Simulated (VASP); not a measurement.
# PtS2 (P-3m1) in VASP: a series of runs

The runs below take PtS2 through single point, with PBE+U.

Everything below comes from runs of VASP 6.6.1. Logs are shortened: lines on timing, memory, paths and dates and some standing lists are left out, and cuts for length are marked.

## (1) The cell of the first run

The structure is trigonal, space group P-3m1 (No. 164). Conventional cell: a = 3.543 Å, b = 3.543 Å, c = 5.039 Å, α = 90.00°, β = 90.00°, γ = 120.00°. Pt (site symmetry -3m) has 6 S at 2.40 Å within 3.2 Å. S (site symmetry 3m) has 3 Pt at 2.40 Å and 6 S at 3.25 Å within 3.3 Å.

## (2) Single point, PBE+U, collinear spin

INCAR

```
PREC = Accurate ; ENCUT = 500
EDIFF = 1E-6 ; ISMEAR = 0
SIGMA = 0.05 ; LREAL = False
LASPH = True ; NELM = 200
ALGO = Normal ; ISIF = 2
LWAVE = False ; LCHARG = False
ISPIN = 2 ; MAGMOM = 4 0 0
LORBIT = 11 ; LMAXMIX = 4
LDAU = True ; LDAUTYPE = 2
LDAUL = 2 -1 ; LDAUU = 3 0
LDAUJ = 0 0 ; LDAUPRINT = 1
GGA = PE ; NBANDS = 22
GGA_COMPAT = False
```

KPOINTS

```
regular mesh
0
Gamma
  6 6 4
```

POSCAR

```
PtS2
1.0
    3.5431995400      0.0000000000      0.0000000000
   -1.7715997700      3.0685008100      0.0000000000
    0.0000000000      0.0000000000      5.0388000900
Pt S
1 2
Direct
    0.0000000000      0.0000000000      0.0000000000
    0.3333333333      0.6666666667      0.2500000000
    0.6666666667      0.3333333333      0.7500000000
```

Potentials or basis: VASP PAW PBE potentials, release 64 (Pt, S).

On the command line:

```sh
$ cat potpaw_PBE.64/Pt/POTCAR potpaw_PBE.64/S/POTCAR > POTCAR
$ mpirun -np 1 vasp_std > vasp.out
```

OUTCAR:

```text
PREC = Accurate
   ENCUT = 500
   EDIFF = 1E-6
   ISMEAR = 0
   LREAL = False
   LASPH = True
   NELM = 200
   ISIF = 2
   ISPIN = 2
   LORBIT = 11
   GGA = PE

 ion  position               nearest neighbor table
   1  0.000  0.000  0.000-   2 2.40   3 2.40   3 2.40   2 2.40   3 2.40   2 2.40
   2  0.333  0.667  0.250-   1 2.40   1 2.40   1 2.40
   3  0.667  0.333  0.750-   1 2.40   1 2.40   1 2.40

  LATTYP: Found a hexagonal cell.
 ALAT       =     3.5431995400
 C/A-ratio  =     1.4221045225

  Lattice vectors:

 A1 = (   3.5431995400,   0.0000000000,   0.0000000000)
 A2 = (  -1.7715997700,   3.0685008100,   0.0000000000)
 A3 = (   0.0000000000,   0.0000000000,   5.0388000900)

Analysis of symmetry for initial positions (statically):
=====================================================================
 Subroutine PRICEL returns:
 Original cell was already a primitive cell.

 Routine SETGRP: Setting up the symmetry group for a
 hexagonal supercell.

 Subroutine GETGRP returns: Found 12 space group operations
 (whereof 12 operations were pure point group operations)
 out of a pool of 24 trial point group operations.

The static configuration has the point symmetry D_3d.

Analysis of symmetry for dynamics (positions and initial velocities):
=====================================================================
 Subroutine PRICEL returns:
 Original cell was already a primitive cell.

 Routine SETGRP: Setting up the symmetry group for a
 hexagonal supercell.

 Subroutine GETGRP returns: Found 12 space group operations
 (whereof 12 operations were pure point group operations)
 out of a pool of 24 trial point group operations.

The dynamic configuration has the point symmetry D_3d.

Analysis of structural, dynamic, and magnetic symmetry:
=====================================================================
 Subroutine PRICEL returns:
 Original cell was already a primitive cell.

 Routine SETGRP: Setting up the symmetry group for a
 hexagonal supercell.

 Subroutine GETGRP returns: Found 12 space group operations
 (whereof 12 operations were pure point group operations)
 out of a pool of 24 trial point group operations.

The overall configuration has the point symmetry D_3d.

 Subroutine INISYM returns: Found 12 space group operations
 (whereof 12 operations are pure point group operations),
 and found     1 'primitive' translations

----------------------------------------------------------------------------------------

                                     Primitive cell

  volume of cell :      54.7834

  direct lattice vectors                    reciprocal lattice vectors
     3.543199540  0.000000000  0.000000000     0.282230789  0.162946022  0.000000000
    -1.771599770  3.068500810  0.000000000     0.000000000  0.325892044  0.000000000
     0.000000000  0.000000000  5.038800090     0.000000000  0.000000000  0.198459947

  length of vectors
     3.543199540  3.543199538  5.038800090     0.325892043  0.325892044  0.198459947

  position of ions in fractional coordinates (direct lattice)
     0.000000000  0.000000000  0.000000000
     0.333333333  0.666666667  0.250000000
     0.666666667  0.333333333  0.750000000

  ion indices of the primitive-cell ions
   primitive index   ion index
                 1           1
                 2           2
                 3           3

----------------------------------------------------------------------------------------

 KPOINTS: regular mesh

Automatic generation of k-mesh.
 Grid dimensions read from file:
 generate k-points for:    6    6    4

[... 75 lines left out ...]
   EMIN   =  10.00;   EMAX   =-10.00  energy-range for DOS
   EFERMI =   0.00;   METHOD = LEGACY
   ISMEAR =     0;   SIGMA  =   0.05  broadening in eV -4-tet -1-fermi 0-gaus
   EFERMI_NEDOS =   21; number of points for ismear=-14 and -15
   IALGO  =     38    algorithm
   IMIX   =      4    mixing-type and parameters
     AMIX     =   0.40;   BMIX     =  1.00
     AMIX_MAG =   1.60;   BMIX_MAG =  1.00
  volume/ion in A,a.u.               =      18.26       123.23
  Fermi-wavevector in a.u.,A,eV,Ry     =   1.207812  2.282434 19.848318  1.458810
  Thomas-Fermi vector in A             =   2.343439
   LORBIT       =     11    0 simple, 1 ext, 2 COOP (PROOUT), +10 PAW based schemes
 LDA+U is selected, type is set to LDAUTYPE =  2
   angular momentum for each species LDAUL =     2   -1
   U (eV)           for each species LDAUU =   3.0  0.0
   J (eV)           for each species LDAUJ =   0.0  0.0
   GGA     = PE    functional components
   LHFCALC =     F    Hartree Fock is set to
   AEXX    =    0.0000 exact exchange contribution
   IVDW    =     0    specifies the selected vdW correction
   LEPSILON=     F    determine dielectric tensor
   LRPA    =     F    only Hartree local field effects (RPA)
 spin polarized calculation
 Gauss-broadening in eV      SIGMA  =   0.05
  energy-cutoff  :      500.00
  volume of cell :       54.78
 maximum number of plane-waves:      1411
 NGX is ok and might be reduce to    28

 number of electron      22.0000000 magnetization      -0.0000960

atom =   1  type =  1  l = 2

 onsite density matrix

spin component  1

  0.8367  0.0000 -0.0000  0.1194 -0.0000
  0.0000  0.7583 -0.0000  0.0000  0.1194
 -0.0000 -0.0000  0.9227 -0.0000 -0.0000
  0.1194  0.0000 -0.0000  0.7583  0.0000
 -0.0000  0.1194 -0.0000  0.0000  0.8367

spin component  2

  0.8366  0.0000 -0.0000  0.1194 -0.0000
  0.0000  0.7583 -0.0000  0.0000  0.1194
 -0.0000 -0.0000  0.9227 -0.0000 -0.0000
  0.1194  0.0000 -0.0000  0.7583  0.0000
 -0.0000  0.1194 -0.0000  0.0000  0.8366

 occupancies and eigenvectors

  o =  0.6718  v =  0.0000  0.0000  0.0000  0.0000  0.0000  0.0000  0.8098 -0.0000 -0.0000 -0.5866      0.0000  0.0000  0.0000  0.0000  0.0000  0.0000  0.0000  0.0000  0.0000  0.0000
  o =  0.6718  v =  0.0000  0.0000  0.0000  0.0000  0.0000 -0.5866  0.0000 -0.0000  0.8098 -0.0000      0.0000  0.0000  0.0000  0.0000  0.0000  0.0000  0.0000  0.0000  0.0000  0.0000
  o =  0.6718  v =  0.0000  0.8098 -0.0000 -0.0000 -0.5866  0.0000  0.0000  0.0000  0.0000  0.0000      0.0000  0.0000  0.0000  0.0000  0.0000  0.0000  0.0000  0.0000  0.0000  0.0000
  o =  0.6718  v = -0.5866  0.0000 -0.0000  0.8098 -0.0000  0.0000  0.0000  0.0000  0.0000  0.0000      0.0000  0.0000  0.0000  0.0000  0.0000  0.0000  0.0000  0.0000  0.0000  0.0000
  o =  0.9227  v =  0.0000  0.0000  0.0000  0.0000  0.0000  0.0000 -0.0000 -1.0000 -0.0000 -0.0000      0.0000  0.0000  0.0000  0.0000  0.0000  0.0000  0.0000  0.0000  0.0000  0.0000
  o =  0.9227  v =  0.0000 -0.0000 -1.0000  0.0000 -0.0000  0.0000  0.0000  0.0000  0.0000  0.0000      0.0000  0.0000  0.0000  0.0000  0.0000  0.0000  0.0000  0.0000  0.0000  0.0000
  o =  0.9231  v =  0.0000  0.0000  0.0000  0.0000  0.0000  0.0000  0.5866 -0.0000  0.0000  0.8098      0.0000  0.0000  0.0000  0.0000  0.0000  0.0000  0.0000  0.0000  0.0000  0.0000
  o =  0.9231  v =  0.0000  0.0000  0.0000  0.0000  0.0000 -0.8098  0.0000  0.0000 -0.5866  0.0000      0.0000  0.0000  0.0000  0.0000  0.0000  0.0000  0.0000  0.0000  0.0000  0.0000
  o =  0.9232  v =  0.0000  0.5866 -0.0000  0.0000  0.8098  0.0000  0.0000  0.0000  0.0000  0.0000      0.0000  0.0000  0.0000  0.0000  0.0000  0.0000  0.0000  0.0000  0.0000  0.0000
  o =  0.9232  v = -0.8098  0.0000  0.0000 -0.5866  0.0000  0.0000  0.0000  0.0000  0.0000  0.0000      0.0000  0.0000  0.0000  0.0000  0.0000  0.0000  0.0000  0.0000  0.0000  0.0000

 number of electron      22.0000000 magnetization       0.0000381

 Free energy of the ion-electron system (eV)
  ---------------------------------------------------
  ext. energy  EPLUGINS =         0.00000000
  ---------------------------------------------------
  free energy    TOTEN  =       -13.28632387 eV

  energy without entropy =      -13.28632387  energy(sigma->0) =      -13.28632387

 E-fermi :   7.0478     XC(G=0): -10.6766

 val. band max:        6.8103696081   @ k =   0.0000   0.0000   0.0000
 cond. band min:       7.2639496270   @ k =   0.3333   0.3333   0.0000
 fundamental gap:      0.4535800189
 Fermi energy:         7.0478481464

 spin component 1

 k-point     1 :       0.0000    0.0000    0.0000
  band No.  band energies     occupation
      1      -8.4155      1.00000
      2      -5.6187      1.00000
      3      -0.5553      1.00000
      4       0.1283      1.00000
      5       0.1283      1.00000
      6       2.2686      1.00000
[... 589 lines left out ...]
     21      18.2796      0.00000
     22      20.4890      0.00000
 Fermi energy:         7.0478481464

 spin component 2

 k-point     1 :       0.0000    0.0000    0.0000
  band No.  band energies     occupation
      1      -8.4155      1.00000
      2      -5.6187      1.00000
      3      -0.5553      1.00000
      4       0.1284      1.00000
      5       0.1284      1.00000
      6       2.2687      1.00000
[... 589 lines left out ...]
     21      18.2797      0.00000
     22      20.4890      0.00000

------------------------ aborting loop because EDIFF is reached ----------------------------------------

  FORCE on cell =-STRESS in cart. coord.  units (eV):
  Direction    XX          YY          ZZ          XY          YZ          ZX
  --------------------------------------------------------------------------------------
  -------------------------------------------------------------------------------------
  Total        0.1976993      0.1976993     -0.1865681     -0.0000000     -0.0000000      0.0000000
  in kB        5.7818485      5.7818485     -5.4563088     -0.0000000     -0.0000000      0.0000000
  external PRESSURE =       2.0357961 kB  Pullay stress =       0.0000000 kB

 VOLUME and BASIS-vectors are now :
 -----------------------------------------------------------------------------
  energy-cutoff  :      500.00
  volume of cell :       54.78
      direct lattice vectors                 reciprocal lattice vectors
     3.543199540  0.000000000  0.000000000     0.282230789  0.162946022  0.000000000
    -1.771599770  3.068500810  0.000000000     0.000000000  0.325892044  0.000000000
     0.000000000  0.000000000  5.038800090     0.000000000  0.000000000  0.198459947

 POSITION                                       TOTAL-FORCE (eV/Angst)
 -----------------------------------------------------------------------------------
      0.00000      0.00000      0.00000        -0.000000      0.000000      0.000000
     -0.00000      2.04567      1.25970        -0.000000     -0.000000     -0.480299
      1.77160      1.02283      3.77910         0.000000      0.000000      0.480299
 -----------------------------------------------------------------------------------
    total drift:                               -0.000000     -0.000000     -0.000000

  FREE ENERGIE OF THE ION-ELECTRON SYSTEM (eV)
  ---------------------------------------------------
  free  energy   TOTEN  =       -13.2863238665 eV

  energy  without entropy=      -13.2863238665  energy(sigma->0) =      -13.28632387

 total charge

# of ion       s       p       d       tot
------------------------------------------
    1        0.671   0.743   8.167   9.581
    2        1.366   2.260   0.000   3.626
    3        1.366   2.260   0.000   3.626
--------------------------------------------------
tot          3.402   5.264   8.167  16.834

 magnetization (x)

# of ion       s       p       d       tot
------------------------------------------
    1       -0.000  -0.000  -0.000  -0.000
    2       -0.000  -0.000   0.000  -0.000
    3       -0.000  -0.000   0.000  -0.000
--------------------------------------------------
tot         -0.000  -0.000  -0.000  -0.000
```

Run time: 85 s. Hardware: 1 thread of Intel Xeon 8481C, shared host; peak memory 0.22 GiB.

What came out:

* Free energy: -13.2863 eV
* Pressure: 0.2 GPa
* Largest force: 0.480 eV/Å
* Band gap on the k mesh: 0.45 eV (least direct gap 1.35 eV)
* Net moment: 0.00 μB per cell
* Valence electrons inside the program's atomic spheres: Pt 9.58; S 3.63

Forces on the atoms (eV/Å):
```
Pt   0.000  0.000  0.000
S    0.000  0.000 -0.480
S    0.000  0.000  0.480
```

Stress tensor (GPa, compression positive):
```
 0.58  0.00  0.00
 0.00  0.58  0.00
 0.00  0.00 -0.55
```

Eigenvalues of the final occupation matrices:
```csv
site,spin,trace,eigenvalues
site 1 d,1,4.11,0.67 0.67 0.92 0.92 0.92
site 1 d,2,4.11,0.67 0.67 0.92 0.92 0.92
```

Caveat: spin-orbit coupling is left out, which moves the levels of the heavy elements. A k mesh can miss the band edges.

(Continued in part 2 of 2.)
